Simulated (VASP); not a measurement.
Set up this calculation in VASP 6.6.1, as the native input.

```
Task                   : single point
Functional             : LDA
Potentials or basis    : VASP PAW LDA potentials, release 64 (Ca_sv, Mg)
Cutoff                 : 520 eV
k mesh                 : 1 × 2 × 2
Occupations            : fermi-dirac, width 0.1 eV
Spin                   : no spin polarisation
Dipole correction      : no
Further INCAR settings : ALGO = Normal; EDIFF = 1e-06; NBANDS = 42
```

The structure of Ca3Mg lies in POSCAR:

```
Ca3Mg
1.0
    0.0000000000      7.4148830000      7.4148830000
    3.7074420000      0.0000000000      3.7074420000
    3.7074420000      3.7074420000      0.0000000000
Ca Mg
6 2
Direct
    0.2471219708      0.4822407202      0.5039761917
    0.1178579622      0.2696020599      0.2402966790
    0.3744916811      0.7321125995      0.7538593996
    0.7422600599      0.5073407757      0.5015661742
    0.6263239757      0.2543049898      0.2515966534
    0.8735021847      0.7505362188      0.7554204489
   -0.0049372323      0.0032432065     -0.0049165975
    0.4786978432     -0.0068158855      0.0414966708
```

The input as run:

INCAR

```
SYSTEM = Ca3Mg
PREC = Accurate ; ENCUT = 520
EDIFF = 1E-6 ; ISMEAR = -1
SIGMA = 0.1 ; LREAL = .FALSE.
LASPH = .TRUE. ; NELM = 120
ALGO = Normal ; ISIF = 2
LWAVE = .FALSE. ; LCHARG = .FALSE.
NBANDS = 42 ; GGA_COMPAT = .FALSE.
```

KPOINTS

```
regular mesh
0
G
  1 2 2
  0 0 0
```

Potentials or basis: VASP PAW LDA potentials, release 64 (Ca_sv, Mg).

Run with:

```console
$ cat potpaw_LDA.64/Ca_sv/POTCAR potpaw_LDA.64/Mg/POTCAR > POTCAR
$ mpirun -np 1 vasp_std > vasp.out
```

Results of the run:

```json
{"Pressure": "5.7 GPa", "Largest force": "0.618 eV/Å"}
```

Caveat: the k points lie up to 0.73 Å⁻¹ apart.

Wall time 74 s on 1 thread of Intel(R) Xeon(R) Platinum 8375C CPU @ 2.90GHz (Ice Lake), on a shared host, peak memory 0.26 GiB.
